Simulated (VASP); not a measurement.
**Si20H9Cl: single point with PBE+D3(BJ)**

Si20H9Cl, a slab with vacuum:

```
H Si Cl
1.0
     7.67918    0.00000    0.00000
     0.00000    7.67918    0.00000
     0.00000    0.00000   19.25550
H Si Cl
9 20 1
Direct
  0.40939 0.00000 0.05193
  0.09061 0.00000 0.05193
  0.90939 0.00000 0.05193
  0.59061 0.00000 0.05193
  0.40939 0.50000 0.05193
  0.09061 0.50000 0.05193
  0.90939 0.50000 0.05193
  0.59061 0.50000 0.05193
  0.15684 0.18357 0.41597
  0.25000 0.00000 0.09688
  0.75000 0.00000 0.09688
  0.25000 0.50000 0.09688
  0.75000 0.50000 0.09688
  0.24543 0.24849 0.15787
  0.74421 0.25241 0.16423
  0.25018 0.75315 0.16924
  0.76046 0.74591 0.16269
  0.00497 0.25297 0.22473
  0.49382 0.24375 0.22113
  0.98556 0.75845 0.23635
  0.50485 0.74189 0.23699
  0.96114 0.00839 0.29920
  0.52408 0.01405 0.30424
  0.98911 0.50184 0.30430
  0.50531 0.49029 0.29731
  0.24289 0.06615 0.30771
  0.74557 0.08421 0.38352
  0.24214 0.36960 0.31009
  0.74573 0.32675 0.31100
  0.15887 0.27293 0.47904
```

```yaml
Program: VASP 6.6.1
Task: single point
Functional: PBE
Dispersion: D3(BJ)
Potentials_or_basis: VASP PAW PBE potentials, release 64 (H, Si, Cl)
Cutoff: 400 eV
k_mesh: 1 × 1 × 1
Occupations: fermi-dirac, width 0.02 eV
Spin: no spin polarisation
```

The largest force is 1.717 eV/Å and the dispersion energy per atom is -0.179 eV.

Forces on the atoms (eV/Å):
```
H   -0.799 -0.005  0.041
H    0.799 -0.124 -0.001
H   -0.793  0.090  0.068
H    0.799  0.006  0.112
H   -0.844  0.093  0.106
H    0.856  0.129  0.054
H   -0.911 -0.170  0.043
H    0.926  0.018  0.095
H    0.005  0.727  1.272
Si  -0.067 -0.756 -0.409
Si   0.133 -0.199 -0.095
Si  -0.096  0.768 -0.275
Si   0.102  0.007 -0.650
Si   0.270  0.186  0.493
Si   0.731 -0.110  0.153
Si  -0.378 -0.086  0.367
Si  -1.698  0.221  0.124
Si  -0.424 -0.295  0.218
Si  -0.665 -0.119  0.451
Si   1.420 -0.702  0.022
Si   0.503  1.456 -0.429
Si   0.074  0.321  0.317
Si   0.011 -1.208 -0.626
Si  -0.591  0.340 -0.167
Si  -0.326 -0.331  0.220
Si  -0.124  0.496 -0.164
Si   0.192  0.099 -0.245
Si   0.559 -0.202  0.105
Si   0.351  0.090 -0.065
Cl  -0.018 -0.740 -1.134
```

Levels at points of the mesh, in eV from the Fermi level:
| k point | band 45 | band 46 | band 47 | band 48 | band 49 | band 50 | band 51 | band 52 |
| --- | --- | --- | --- | --- | --- | --- | --- | --- |
| (0.00, 0.00, 0.00) | -1.12 | -0.73 | -0.63 | -0.54 | 0.60 | 0.94 | 0.98 | 1.34 |

Run time: 3.1 min on 1 thread of Intel Xeon 8481C, on a shared host, peak memory 0.64 GiB.

Caveat: the k points lie up to 0.82 Å⁻¹ apart, too coarse for converged energies, forces and pressures; there is no dipole correction, which matters where the two faces differ.
